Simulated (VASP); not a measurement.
Li33F32 (a cell with a defect), 65 atoms in the cell. The cell holds a defect, 65 atoms: a = 8.015 Å, b = 8.015 Å, c = 8.015 Å, α = 90.00°, β = 90.00°, γ = 90.00°. 

```yaml
Program: VASP 6.6.1
Task: single point
Functional: PBEsol
Potentials_or_basis: VASP PAW PBE potentials, release 64 (F, Li_sv)
Cutoff: 650 eV
k_mesh: 1 × 1 × 1, shifted
Occupations: fermi-dirac, width 0.05 eV
Spin: no spin polarisation
Dipole_correction: no
Charge: 1
Further_INCAR_settings: LREAL = Auto; ALGO = Normal; EDIFF = 1e-06; NBANDS = 200; ISYM = -1; NELECT = 322.0
```

Potentials or basis: VASP PAW PBE potentials, release 64 (F, Li_sv).

Launch:

```bash
$ cat potpaw_PBE.64/F/POTCAR potpaw_PBE.64/Li_sv/POTCAR > POTCAR
$ mpirun -np 1 vasp_std > vasp.out
```

Hardware: 1 thread of Intel(R) Xeon(R) 6975P-C (Granite Rapids) (shared host).

Q: Estimate the wall time of this run.

A: Run time: 2.9 min on 1 thread of Intel(R) Xeon(R) 6975P-C (Granite Rapids), with other jobs on the host, peak memory 0.71 GiB. Counts: scf iterations 16, k points 1.
